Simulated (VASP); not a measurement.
# ZnMo3 (Pm-3m) in VASP: notebook

The runs below take ZnMo3 through single point, with PBE.

Everything below comes from runs of VASP 6.6.1. Logs are shortened: lines on timing, memory, paths and dates and some standing lists are left out, and cuts for length are marked.

## 1. The cell of the first run

It takes space group Pm-3m (No. 221, cubic). Conventional cell: a = 3.943 Å, b = 3.943 Å, c = 3.943 Å, α = 90.00°, β = 90.00°, γ = 90.00°. Mo (site symmetry 4/mmm) has 8 Mo at 2.79 Å and 4 Zn at 2.79 Å within 3.7 Å. Zn (site symmetry m-3m) has 12 Mo at 2.79 Å within 3.7 Å.

## 2. Single point, PBE

The input, INCAR:

```
SYSTEM = ZnMo3
  PREC = Accurate
  ENCUT = 520
  EDIFF = 1E-7
  ISMEAR = 1
  SIGMA = 0.1
  LREAL = .FALSE.
  LASPH = .TRUE.
  NELM = 80
  ALGO = Normal
  ISIF = 2
  LWAVE = .FALSE.
  LCHARG = .FALSE.
  GGA = PE
  NBANDS = 35
```

The input, KPOINTS:

```
regular mesh
0
G
  6 6 6
  0 0 0
```

The input, POSCAR:

```
ZnMo3
1.0
    3.9431540000      0.0000000000      0.0000000000
    0.0000000000      3.9431540000      0.0000000000
    0.0000000000      0.0000000000      3.9431540000
Mo Zn
3 1
Direct
    0.5000000000      0.5000000000      0.0000000000
    0.5000000000      0.0000000000      0.5000000000
    0.0000000000      0.5000000000      0.5000000000
    0.0000000000      0.0000000000      0.0000000000
```

Potentials or basis: VASP PAW PBE potentials, release 64 (Mo_sv, Zn).

Run with:

```
$ cat potpaw_PBE.64/Mo_sv/POTCAR potpaw_PBE.64/Zn/POTCAR > POTCAR
$ mpirun -np 1 vasp_std > vasp.out
```

OUTCAR:

```text
SYSTEM = ZnMo3
   PREC = Accurate
   ENCUT = 520
   EDIFF = 1E-7
   ISMEAR = 1
   LREAL = .FALSE.
   LASPH = .TRUE.
   NELM = 80
   ISIF = 2
   GGA = PE

 ion  position               nearest neighbor table
   1  0.500  0.500  0.000-   2 2.79   3 2.79   4 2.79   2 2.79   3 2.79   2 2.79   4 2.79   2 2.79
                             3 2.79   4 2.79   3 2.79   4 2.79
   2  0.500  0.000  0.500-   1 2.79   3 2.79   4 2.79   1 2.79   4 2.79   1 2.79   3 2.79   1 2.79
                             3 2.79   4 2.79   4 2.79   3 2.79
   3  0.000  0.500  0.500-   1 2.79   2 2.79   4 2.79   1 2.79   4 2.79   2 2.79   4 2.79   4 2.79
                             1 2.79   2 2.79   1 2.79   2 2.79
   4  0.000  0.000  0.000-   1 2.79   2 2.79   3 2.79   2 2.79   3 2.79   1 2.79   3 2.79   3 2.79
                             1 2.79   2 2.79   2 2.79   1 2.79

  LATTYP: Found a simple cubic cell.
 ALAT       =     3.9431540000

  Lattice vectors:

 A1 = (   3.9431540000,   0.0000000000,   0.0000000000)
 A2 = (   0.0000000000,   3.9431540000,   0.0000000000)
 A3 = (   0.0000000000,   0.0000000000,   3.9431540000)

Analysis of symmetry for initial positions (statically):
=====================================================================
 Subroutine PRICEL returns:
 Original cell was already a primitive cell.

 Routine SETGRP: Setting up the symmetry group for a
 simple cubic supercell.

 Subroutine GETGRP returns: Found 48 space group operations
 (whereof 48 operations were pure point group operations)
 out of a pool of 48 trial point group operations.

The static configuration has the point symmetry O_h .

Analysis of symmetry for dynamics (positions and initial velocities):
=====================================================================
 Subroutine PRICEL returns:
 Original cell was already a primitive cell.

 Routine SETGRP: Setting up the symmetry group for a
 simple cubic supercell.

 Subroutine GETGRP returns: Found 48 space group operations
 (whereof 48 operations were pure point group operations)
 out of a pool of 48 trial point group operations.

The dynamic configuration has the point symmetry O_h .

 Subroutine INISYM returns: Found 48 space group operations
 (whereof 48 operations are pure point group operations),
 and found     1 'primitive' translations

----------------------------------------------------------------------------------------

                                     Primitive cell

  volume of cell :      61.3100

  direct lattice vectors                    reciprocal lattice vectors
     3.943154000  0.000000000  0.000000000     0.253604095  0.000000000  0.000000000
     0.000000000  3.943154000  0.000000000     0.000000000  0.253604095  0.000000000
     0.000000000  0.000000000  3.943154000     0.000000000  0.000000000  0.253604095

  length of vectors
     3.943154000  3.943154000  3.943154000     0.253604095  0.253604095  0.253604095

  position of ions in fractional coordinates (direct lattice)
     0.500000000  0.500000000  0.000000000
     0.500000000  0.000000000  0.500000000
     0.000000000  0.500000000  0.500000000
     0.000000000  0.000000000  0.000000000

  ion indices of the primitive-cell ions
   primitive index   ion index
                 1           1
                 2           2
                 3           3
                 4           4

----------------------------------------------------------------------------------------

 KPOINTS: regular mesh

Automatic generation of k-mesh.
 Grid dimensions read from file:
 generate k-points for:    6    6    6

 Generating k-lattice:

  Cartesian coordinates                     Fractional coordinates (reciprocal lattice)
     0.042267349  0.000000000  0.000000000     0.166666667  0.000000000  0.000000000
     0.000000000  0.042267349  0.000000000     0.000000000  0.166666667  0.000000000
     0.000000000  0.000000000  0.042267349     0.000000000  0.000000000  0.166666667

  Length of vectors
     0.042267349  0.042267349  0.042267349

  Shift w.r.t. Gamma in fractional coordinates (k-lattice)
     0.000000000  0.000000000  0.000000000

 Subroutine IBZKPT returns following result:
 ===========================================

 Found     20 irreducible k-points:

 Following reciprocal coordinates:
            Coordinates               Weight
  0.000000  0.000000  0.000000      1.000000
  0.166667  0.000000  0.000000      6.000000
  0.333333  0.000000  0.000000      6.000000
  0.500000  0.000000  0.000000      3.000000
  0.166667  0.166667  0.000000     12.000000
  0.333333  0.166667  0.000000     24.000000
[... 12 lines left out ...]
  0.500000  0.500000  0.333333      6.000000
  0.500000  0.500000  0.500000      1.000000
   k-points           NKPTS =     20   k-points in BZ     NKDIM =     20   number of bands    NBANDS=     35
   number of dos      NEDOS =    301   number of ions     NIONS =      4
   total plane-waves  NPLWV =  27000
   dimension x,y,z NGX =    30 NGY =   30 NGZ =   30
   dimension x,y,z NGXF=    60 NGYF=   60 NGZF=   60
   ions per type =               3   1
   NGX,Y,Z   is equivalent  to a cutoff of  12.65, 12.65, 12.65 a.u.
   NGXF,Y,Z  is equivalent  to a cutoff of  25.30, 25.30, 25.30 a.u.
 SYSTEM =  ZnMo3
   PREC   = accura    normal or accurate (medium, high low for compatibility)
   ISTART =      0    job   : 0-new  1-cont  2-samecut
   ICHARG =      2    charge: 1-file 2-atom 10-const
   ISPIN  =      1    spin polarized calculation?
   LNONCOLLINEAR =      F non collinear calculations
   LSORBIT =      F    spin-orbit coupling
   LASPH  =      T    aspherical Exc in radial PAW
   ENCUT  =  520.0 eV  38.22 Ry    6.18 a.u.   7.33  7.33  7.33*2*pi/ulx,y,z
   NELM   =     80;   NELMIN=  2; NELMDL= -5     # of ELM steps
   EDIFF  = 0.1E-06   stopping-criterion for ELM
   LREAL  =      F    real-space projection
   EDIFFG = 0.1E-05   stopping-criterion for IOM
   NSW    =      0    number of steps for IOM
   IBRION =     -1    ionic relax: 0-MD 1-quasi-New 2-CG
   NFREE  =      0    steps in history (QN), initial steepest desc. (CG)
   ISIF   =      2    stress and relaxation
   ISYM   =      2    0-nonsym 1-usesym 2-fastsym
   POTIM  = 0.5000    time-step for ionic-motion
   TEBEG  =    0.0;   TEEND  =   0.0 temperature during run
   PSTRESS=    0.0 pullay stress
   NELECT =      54.0000    total number of electrons
   NUPDOWN=      -1.0000    fix difference up-down
   EMIN   =  10.00;   EMAX   =-10.00  energy-range for DOS
   EFERMI =   0.00;   METHOD = LEGACY
   ISMEAR =     1;   SIGMA  =   0.10  broadening in eV -4-tet -1-fermi 0-gaus
   EFERMI_NEDOS =   21; number of points for ismear=-14 and -15
   IALGO  =     38    algorithm
   IMIX   =      4    mixing-type and parameters
     AMIX     =   0.40;   BMIX     =  1.00
     AMIX_MAG =   1.60;   BMIX_MAG =  1.00
  volume/ion in A,a.u.               =      15.33       103.44
  Fermi-wavevector in a.u.,A,eV,Ry     =   1.569263  2.965477 33.505513  2.462586
  Thomas-Fermi vector in A             =   2.671171
   LORBIT       =      0    0 simple, 1 ext, 2 COOP (PROOUT), +10 PAW based schemes
   GGA     = PE    functional components
   LHFCALC =     F    Hartree Fock is set to
   AEXX    =    0.0000 exact exchange contribution
   IVDW    =     0    specifies the selected vdW correction
   LEPSILON=     F    determine dielectric tensor
   LRPA    =     F    only Hartree local field effects (RPA)
 non-spin polarized calculation
 Methfessel and Paxton  Order N= 1 SIGMA  =   0.10
  energy-cutoff  :      520.00
  volume of cell :       61.31
 maximum number of plane-waves:      1671
 NGX is ok and might be reduce to    30

 number of electron      54.0000015 magnetization

 Free energy of the ion-electron system (eV)
  ---------------------------------------------------
  ext. energy  EPLUGINS =         0.00000000
  ---------------------------------------------------
  free energy    TOTEN  =       -33.21164285 eV

  energy without entropy =      -33.21075088  energy(sigma->0) =      -33.21134552

 E-fermi :  10.2540     XC(G=0): -13.0351

 val. band max:       10.2507848353   @ k =   0.3333   0.0000   0.0000
 cond. band min:      10.2910906894   @ k =   0.5000   0.0000   0.0000
 fundamental gap:      0.0403058541
 Fermi energy:        10.2539613220

 k-point     1 :       0.0000    0.0000    0.0000
  band No.  band energies     occupation
      1     -50.8227      2.00000
      2     -50.5582      2.00000
      3     -50.5582      2.00000
      4     -25.2710      2.00000
      5     -25.2710      2.00000
      6     -25.2710      2.00000
[... 27 lines left out ...]
     34      14.7701      0.00000
     35      14.7701      0.00000

 k-point     2 :       0.1667    0.0000    0.0000
  band No.  band energies     occupation
      1     -50.8072      2.00000
      2     -50.5740      2.00000
      3     -50.5581      2.00000
      4     -25.2346      2.00000
      5     -25.2346      2.00000
      6     -25.2146      2.00000
[... 27 lines left out ...]
     34      14.7718      0.00000
     35      15.0054      0.00000

 k-point     3 :       0.3333    0.0000    0.0000
  band No.  band energies     occupation
      1     -50.7671      2.00000
      2     -50.6145      2.00000
      3     -50.5577      2.00000
      4     -25.1461      2.00000
      5     -25.1461      2.00000
      6     -25.0572      2.00000
[... 27 lines left out ...]
     34      14.7748      0.00000
     35      16.6128      0.00000
[... 571 lines left out ...]
 k-point    19 :       0.5000    0.5000    0.3333
  band No.  band energies     occupation
      1     -50.6449      2.00000
      2     -50.6448      2.00000
      3     -50.6448      2.00000
      4     -25.5041      2.00000
      5     -25.2153      2.00000
      6     -25.1559      2.00000
[... 27 lines left out ...]
     34      13.6632      0.00000
     35      14.4399      0.00000

 k-point    20 :       0.5000    0.5000    0.5000
  band No.  band energies     occupation
      1     -50.6446      2.00000
      2     -50.6446      2.00000
      3     -50.6446      2.00000
      4     -25.5769      2.00000
      5     -25.2138      2.00000
      6     -25.2138      2.00000
[... 27 lines left out ...]
     34      14.1352      0.00000
     35      14.1352      0.00000

------------------------ aborting loop because EDIFF is reached ----------------------------------------

  FORCE on cell =-STRESS in cart. coord.  units (eV):
  Direction    XX          YY          ZZ          XY          YZ          ZX
  --------------------------------------------------------------------------------------
  -------------------------------------------------------------------------------------
  Total       -0.3985982     -0.3985982     -0.3985982     -0.0000000     -0.0000000     -0.0000000
  in kB      -10.4163289    -10.4163289    -10.4163289     -0.0000000     -0.0000000     -0.0000000
  external PRESSURE =     -10.4163289 kB  Pullay stress =       0.0000000 kB

 VOLUME and BASIS-vectors are now :
 -----------------------------------------------------------------------------
  energy-cutoff  :      520.00
  volume of cell :       61.31
      direct lattice vectors                 reciprocal lattice vectors
     3.943154000  0.000000000  0.000000000     0.253604095  0.000000000  0.000000000
     0.000000000  3.943154000  0.000000000     0.000000000  0.253604095  0.000000000
     0.000000000  0.000000000  3.943154000     0.000000000  0.000000000  0.253604095

 POSITION                                       TOTAL-FORCE (eV/Angst)
 -----------------------------------------------------------------------------------
      1.97158      1.97158      0.00000         0.000000      0.000000      0.000000
      1.97158      0.00000      1.97158         0.000000      0.000000      0.000000
      0.00000      1.97158      1.97158         0.000000      0.000000      0.000000
      0.00000      0.00000      0.00000         0.000000      0.000000      0.000000
 -----------------------------------------------------------------------------------
    total drift:                                0.000000      0.000000     -0.000000

  FREE ENERGIE OF THE ION-ELECTRON SYSTEM (eV)
  ---------------------------------------------------
  free  energy   TOTEN  =       -33.2116428454 eV

  energy  without entropy=      -33.2107508764  energy(sigma->0) =      -33.21134552
```

Run time: 38 s. Hardware: 1 thread of Intel Xeon Platinum 8259CL at 2.50GHz (Skylake/Cascade Lake), shared host; peak memory 0.18 GiB.

What came out:

```yaml
Free_energy: -33.2116 eV
Pressure: -1.0 GPa
Band_gap_on_the_k_mesh: zero (bands 27 and 28 overlap by 1.47 eV)
```

## 3. Single point, PBE

The input, INCAR:

```
ALGO = Normal ; EDIFF = 1E-6
ENCUT = 520 ; GGA = PE
ISIF = 2 ; ISMEAR = 1
LASPH = True ; LCHARG = False
LREAL = False ; LWAVE = False
NBANDS = 35 ; NELM = 80
PREC = Accurate ; SIGMA = 0.1
```

The input, KPOINTS:

```
k-points
0
Gamma
  6 6 6
```

POSCAR is that of step 2.

Potentials or basis: VASP PAW PBE potentials, release 64 (Mo_sv, Zn).

Run with:

```
$ cat potpaw_PBE.64/Mo_sv/POTCAR potpaw_PBE.64/Zn/POTCAR > POTCAR
$ mpirun -np 1 vasp_std > vasp.out
```

Wall time 37 s (1 thread of Intel Xeon Platinum 8259CL at 2.50GHz (Skylake/Cascade Lake), shared host); peak memory 0.18 GiB.

Results (log left out):

- Free energy: -33.2116 eV
- Pressure: -1.0 GPa
- Band gap on the k mesh: zero (bands 27 and 28 overlap by 1.47 eV)

Levels at points of the mesh, in eV from the Fermi level:
```tsv
k point	band 24	band 25	band 26	band 27	band 28	band 29	band 30	band 31
(0.00, 0.00, 0.00)	-3.09	0.89	0.89	0.89	2.04	2.04	2.04	2.61
(0.50, 0.00, 0.00)	-1.43	-0.84	-0.84	-0.39	0.04	0.33	0.85	0.85
(0.50, 0.50, 0.00)	-2.21	-2.20	-0.71	-0.71	0.29	0.29	0.30	1.46
(0.50, 0.50, 0.50)	-1.26	-0.37	-0.37	-0.37	0.73	0.73	0.73	1.58
```

## 4. Single point, PBE, non-collinear spin, zero start, spin-orbit coupling

The input, INCAR:

```
SYSTEM = ZnMo3
ALGO     = Normal         ! electronic algorithm
EDIFF    = 1E-6           ! SCF threshold, eV
ENCUT    = 520            ! plane-wave cutoff, eV
GGA      = PE             ! functional
GGA_COMPAT= .FALSE.      
ISIF     = 2              ! what is computed and relaxed
ISMEAR   = 1              ! smearing method
LASPH    = .TRUE.         ! aspherical terms in the spheres
LCHARG   = .TRUE.         ! write CHGCAR
LMAXMIX  = 4              ! l up to which the mixer works
LORBIT   = 11             ! projections on sites
LORBMOM  = .TRUE.       
LREAL    = .FALSE.        ! projectors in reciprocal space
LSORBIT  = .TRUE.         ! spin-orbit coupling
LVHAR    = .TRUE.       
LWAVE    = .FALSE.        ! write WAVECAR
MAGMOM   = 0 0 0 0 0 0 0 0 0 0 0 0 ! initial moments
NBANDS   = 68             ! bands
NELM     = 150            ! most SCF steps
PREC     = Accurate       ! precision mode
SIGMA    = 0.1            ! smearing width, eV
```

The input, KPOINTS:

```
k-points
0
G
  6 6 6
  0 0 0
```

POSCAR is that of step 3.

Run with:

```
$ cat potpaw_PBE.64/Mo_sv/POTCAR potpaw_PBE.64/Zn/POTCAR > POTCAR
$ mpirun -np 1 vasp_ncl > vasp.out
```

Run time: 2.7 min. Hardware: 1 thread of Intel Xeon Platinum 8259CL at 2.50GHz (Skylake/Cascade Lake), shared host; peak memory 0.34 GiB.

The run converged. Its results:

```yaml
Free_energy: -33.5319 eV
Pressure: -1.0 GPa
Net_moment: 0.00 μB per cell
Valence_electrons_inside_the_program's_atomic_spheres: Mo 12.45; Zn 10.99
```

Moments on the atoms (μB; x, y, z):
```
Mo  0.00 0.00 0.00
Mo  0.00 0.00 0.00
Mo  0.00 0.00 0.00
Zn  0.00 0.00 0.00
```

The gap in the log of VASP goes by the Fermi energy; the results here count the filled bands.